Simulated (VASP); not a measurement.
Input of a VASP 6.6.1 run:

Contents of INCAR:

```
ALGO     = Normal         # electronic algorithm
EDIFF    = 1E-6           # SCF threshold, eV
ENCUT    = 520            # plane-wave cutoff, eV
GGA      = PE             # functional
GGA_COMPAT= F            
ISIF     = 2              # what is computed and relaxed
ISMEAR   = -1             # smearing method
LASPH    = T              # aspherical terms in the spheres
LCHARG   = F              # write CHGCAR
LREAL    = F              # projectors in reciprocal space
LWAVE    = F              # write WAVECAR
NBANDS   = 90             # bands
NELM     = 120            # most SCF steps
PREC     = Accurate       # precision mode
SIGMA    = 0.01           # smearing width, eV
```

File KPOINTS:

```
k-points
0
Gamma
  1 1 1
```

File POSCAR:

```
Hf4Si4O15
1.0
    6.6465279200      0.0000000000      0.0000000000
    0.0000000000      6.6465279200      0.0000000000
    0.0000000000      0.0000000000      6.0147349600
Hf Si O
4 4 15
Direct
    0.0189346982      0.0012890941     -0.0014898412
    0.5096080301      0.5013870460      0.4954901620
    0.0125129994      0.5013011365      0.2495739230
    0.5082214414      0.0013679323      0.7448788733
   -0.1168983279      0.5012256083      0.8209653514
    0.5120836083      0.0013780127      0.2480212362
    0.0111703435      0.0013167777      0.4991834254
    0.5201402960      0.5013187397     -0.0046981289
    0.0192010026      0.8114039488      0.3279687323
    0.4896676940      0.3148993016      0.8166742230
    0.7014447327      0.0014821272      0.0766683824
    0.3252155149      0.0013214418      0.0736620987
    0.8361115859      0.5013225010      0.5578325599
    0.0193458903      0.1912800210      0.3280540228
    0.4899950830      0.6878681704      0.8167756406
    0.3195719668      0.5013933651      0.1759708461
    0.8172999595      0.0013721450      0.6639542767
    0.0087563011      0.6939751184      0.9162840984
    0.5041970846      0.1892747635      0.4219349675
    0.0089889038      0.3086072946      0.9161953164
    0.5042999955      0.8134272608      0.4218752808
    0.1972715703      0.0011718901      0.6743327889
    0.6851333591      0.5012954192      0.2055876125
```

Potentials or basis: VASP PAW PBE potentials, release 64 (Hf_pv, Si, O).

Launch:

```console
$ cat potpaw_PBE.64/Hf_pv/POTCAR potpaw_PBE.64/Si/POTCAR potpaw_PBE.64/O/POTCAR > POTCAR
$ mpirun -np 1 vasp_gam > vasp.out
```

Problem. What does it give for the pressure?

Solution. 0.9 GPa.

Problem. What does it give for the largest force?

Solution. 0.201 eV/Å.

Forces in eV/Å, atoms in the order of the input:
```
Hf   0.036  0.001 -0.006
Hf   0.128 -0.001 -0.087
Hf  -0.035  0.001 -0.003
Hf  -0.062  0.000 -0.031
Si  -0.064  0.000  0.019
Si  -0.008 -0.001 -0.007
Si   0.009 -0.001  0.016
Si   0.028  0.001  0.034
O   -0.006 -0.117 -0.104
O    0.012 -0.125 -0.120
O    0.149  0.000 -0.110
O   -0.149  0.000 -0.129
O   -0.007  0.001 -0.153
O   -0.007  0.117 -0.104
O    0.011  0.124 -0.120
O   -0.136  0.000  0.110
O   -0.163  0.000  0.117
O    0.021  0.145  0.082
O    0.005  0.133  0.115
O    0.021 -0.147  0.083
O    0.005 -0.132  0.115
O    0.152  0.001  0.131
O    0.061  0.000  0.151
```

Caveat: the k points lie up to 1.04 Å⁻¹ apart, too coarse for converged energies, forces and pressures.

Timing: the PBE single point behind this (23 atoms in its input) took 48 s (wall time) on one MPI rank of Intel Xeon 8481C. The host was shared with other jobs, which can slow a run.
